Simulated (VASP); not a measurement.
A run of VASP 6.6.1:

INCAR

```
SYSTEM = AlNi3
PREC     = Accurate       ! precision mode
ENCUT    = 520            ! plane-wave cutoff, eV
EDIFF    = 1E-6           ! SCF threshold, eV
ISMEAR   = 0              ! smearing method
SIGMA    = 0.1            ! smearing width, eV
LREAL    = .False.        ! projectors in reciprocal space
LASPH    = .True.         ! aspherical terms in the spheres
NELM     = 150            ! most SCF steps
ALGO     = Normal         ! electronic algorithm
ISIF     = 2              ! what is computed and relaxed
LWAVE    = .False.        ! write WAVECAR
LCHARG   = .True.         ! write CHGCAR
ISPIN    = 2              ! spin polarisation
MAGMOM   = 0 2 2 2        ! initial moments
LORBIT   = 11             ! projections on sites
LMAXMIX  = 4              ! l up to which the mixer works
GGA      = PE             ! functional
LELF     = .True.         ! ELF
LVHAR    = .True.       
NBANDS   = 28             ! bands
```

File KPOINTS:

```
Automatic mesh
0
Gamma
  6 6 4
  0 0 0
```

The input POSCAR:

```
AlNi3
1.0
    2.5292594900      0.0000000000      0.0000000000
    0.0000000000      3.5769130800      0.0000000000
    0.0000000000      0.0000000000      5.0585189800
Al Ni
1 3
Direct
    0.5000000000      0.5000000000      0.5000000000
    0.0000000000      0.0000000000      0.7500000000
    0.0000000000      0.0000000000      0.2500000000
    0.5000000000      0.5000000000      0.0000000000
```

Potentials or basis: VASP PAW PBE potentials, release 64 (Al, Ni).

Command:

```sh
$ cat potpaw_PBE.64/Al/POTCAR potpaw_PBE.64/Ni/POTCAR > POTCAR
$ mpirun -np 1 vasp_std > vasp.out
```

Hardware: 1 thread of Intel(R) Xeon(R) 6975P-C (Granite Rapids) (shared host).

Task: Estimate the wall time of this run.

Result: It took 86 s on 1 thread of Intel(R) Xeon(R) 6975P-C (Granite Rapids), with other jobs on the host, peak memory 0.23 GiB. Counts: scf iterations 21, k points 48.
